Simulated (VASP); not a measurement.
Write the native input for VASP 6.6.1 that does the following.

```yaml
Task: single point
Functional: r2SCAN
Dispersion: rVV10
Potentials_or_basis: VASP PAW PBE potentials, release 64 (O, Zr_sv, C)
Cutoff: 580 eV
k_mesh: 12 × 12 × 1
Occupations: gaussian, width 0.04 eV
Spin: no spin polarisation
Dipole_correction: yes
Further_INCAR_settings: ALGO = Normal; EDIFF = 1e-06; NBANDS = 28
```

System: Zr2CO2, a slab with vacuum.

```xyz
5
Lattice="3.2972 0.0000 0.0000 -1.6486 2.8555 0.0000 0.0000 0.0000 26.1600" Properties=species:S:1:pos:R:3 pbc="T T T"
O     0.0000    0.0000   13.9564
O     0.0000    1.9036   18.5648
Zr    0.0000    1.9036   14.8617
Zr    0.0000    0.0000   17.6570
C     1.6486    0.9518   16.2592
```

The input as run:

POSCAR

```
Zr2CO2
1.0
    3.2971907544      0.0000000000      0.0000000000
   -1.6485953772      2.8554509544      0.0000000000
    0.0000000000      0.0000000000     26.1600000000
O Zr C
2 2 1
Direct
    0.0000000000      0.0000000000      0.5335002663
    0.3333333333      0.6666666667      0.7096643636
    0.3333333333      0.6666666667      0.5681061749
    0.0000000000      0.0000000000      0.6749617483
    0.6666666667      0.3333333333      0.6215273402
```

INCAR.step1

```
SYSTEM = Zr2CO2
PREC = Accurate ; ENCUT = 580
ISMEAR = 0 ; SIGMA = 0.04
LREAL = .FALSE. ; LASPH = .TRUE.
NELM = 120 ; LDIPOL = .TRUE.
IDIPOL = 3 ; DIPOL = 0.5 0.5 0.622
NBANDS = 28 ; GGA = PE
ALGO = Normal ; EDIFF = 1E-5
LWAVE = .TRUE. ; LCHARG = .FALSE.
GGA_COMPAT = .FALSE. ; NELMDL = -8
```

INCAR.step2

```
SYSTEM = Zr2CO2
PREC = Accurate ; ENCUT = 580
EDIFF = 1E-6 ; ISMEAR = 0
SIGMA = 0.04 ; LREAL = .FALSE.
LASPH = .TRUE. ; NELM = 120
ALGO = Normal ; ISIF = 2
LWAVE = .FALSE. ; LCHARG = .FALSE.
LDIPOL = .TRUE. ; IDIPOL = 3
DIPOL = 0.5 0.5 0.622 ; METAGGA = R2SCAN
LMIXTAU = .TRUE. ; LUSE_VDW = .TRUE.
IVDW_NL = 2 ; BPARAM = 11.95
CPARAM = 0.0093 ; NBANDS = 28
ISTART = 1 ; GGA_COMPAT = .FALSE.
```

KPOINTS

```
regular mesh
0
G
  12 12 1
  0 0 0
```

Potentials or basis: VASP PAW PBE potentials, release 64 (O, Zr_sv, C).

Run with:

```console
$ cat potpaw_PBE.64/O/POTCAR potpaw_PBE.64/Zr_sv/POTCAR potpaw_PBE.64/C/POTCAR > POTCAR
$ cp INCAR.step1 INCAR
$ mpirun -np 1 vasp_std > vasp.out
$ cp INCAR.step2 INCAR
$ mpirun -np 1 vasp_std > vasp.out
```

It gave:

```json
{
 "Largest force": "0.070 eV/Å",
 "Band gap on the k mesh": "1.24 eV (least direct gap 2.14 eV)"
}
```

Caveat: the PAW data sets were made with another functional, which shifts forces and pressure a little.

Wall time 54 min on 1 thread of Intel Xeon 8259CL, with other jobs on the host, peak memory 1.1 GiB.
